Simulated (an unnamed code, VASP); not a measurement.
# Two plane-wave programs on Si2B3

```
Si B
1.0
     1.48804    0.85912    5.96049
    -1.48804    0.85912    5.96049
     0.00000   -1.71824    5.96049
Si B
2 3
Direct
  0.40137 0.40137 0.40137
  0.59863 0.59863 0.59863
  0.00000 0.00000 0.00000
  0.17512 0.17512 0.17512
  0.82488 0.82488 0.82488
```

Alike in both runs: functional PBE; k mesh 6 × 6 × 6; occupations gaussian, width 0.1 eV; no spin polarisation.

The unnamed code relaxed the structure, and its values are those at the end. VASP's run is a single point on that final structure, the one shown.

|  | VASP | unnamed code |
| --- | --- | --- |
| version | VASP 6.6.1 | unnamed code |
| potentials or method | VASP PAW PBE potentials, release 64 (Si, B) | scalar-relativistic, plane waves, PAW |
| plane-wave cutoff (eV) | 520 | 420 |
| valence electrons in the cell | 17 | 17 |

```csv
,VASP,unnamed code,unnamed code less VASP
gap on the k mesh at the Fermi level (eV),none,none,-
pressure (GPa),0.0,0.0,-0.01
rms of the force components (eV/Å),0.003,0.005,+0.0016
```

A gap of «none» marks a metal or a gap that the smearing closes. With one functional, cell and mesh, what is left measures potentials, basis and numerics.

The k mesh is coarse, so the values compare programs but aren't converged.

Run times:

|  | unnamed code | VASP |
| --- | --- | --- |
| wall time | 18 s | not given |
| run on | 1 thread | 1 core |
| processor | Arm Neoverse V2 | Intel Xeon 8259CL |
| launch command | `dft run input.yaml --threads 1 --pin off --max-ram 2560MiB --backend cpu --events-out ev --progress --plain --runs-dir out` | `mpirun -np 1 vasp_std > vasp.out` |

Each time is that of a single run on a host shared with other jobs, which can slow it. The unnamed code's time covers its whole relaxation, of 12 steps. The unnamed code was a development build. These times show the scale of the cost.
